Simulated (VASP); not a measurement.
ZnF2:

```
CELL_PARAMETERS angstrom
4.68135 0.00000 0.00000
0.00000 5.65624 0.00000
0.00000 0.00000 5.14289
ATOMIC_POSITIONS crystal
Zn 0.50000 0.66263 0.75000
Zn 0.00000 0.83737 0.25000
Zn 0.50000 0.33737 0.25000
Zn 0.00000 0.16263 0.75000
F 0.73148 0.61147 0.08059
F 0.23148 0.88853 0.91941
F 0.76852 0.88853 0.58059
F 0.26852 0.61147 0.41941
F 0.73148 0.38853 0.58059
F 0.23148 0.11147 0.41941
F 0.76852 0.11147 0.08059
F 0.26852 0.38853 0.91941
```

Base run:

| Quantity | Value |
| --- | --- |
| Program | VASP 6.6.1 |
| Functional | r2SCAN |
| Potentials or basis | VASP PAW PBE potentials, release 64 (Zn, F) |
| Cutoff | 520 eV |
| k mesh | 5 × 4 × 5 |
| Occupations | fermi-dirac, width 0.02 eV |
| Spin | no spin polarisation |

Its results: band gap on the k mesh 4.36 eV; pressure 0.4 GPa; largest force 0.008 eV/Å.

Task: The run is repeated on the same cell with these changes: functional from r2SCAN to PBE. What comes out?

Result: Band gap on the k mesh 3.64 eV; pressure 6.9 GPa; largest force 0.073 eV/Å.

Caveats: the PAW data sets were made with another functional, which shifts forces and pressure a little (at least some runs); the cell stands under pressure (at least some runs).

A k mesh can miss the band edges.

Cost: of two timed runs behind this (inputs of 12 atoms), the shorter took 3.4 min of wall time and the longer 9.8 min, on one MPI rank of Intel Xeon Platinum 8488C (Sapphire Rapids). Launch command: `mpirun -np 1 vasp_std > vasp.out`. The hosts were shared with other jobs.
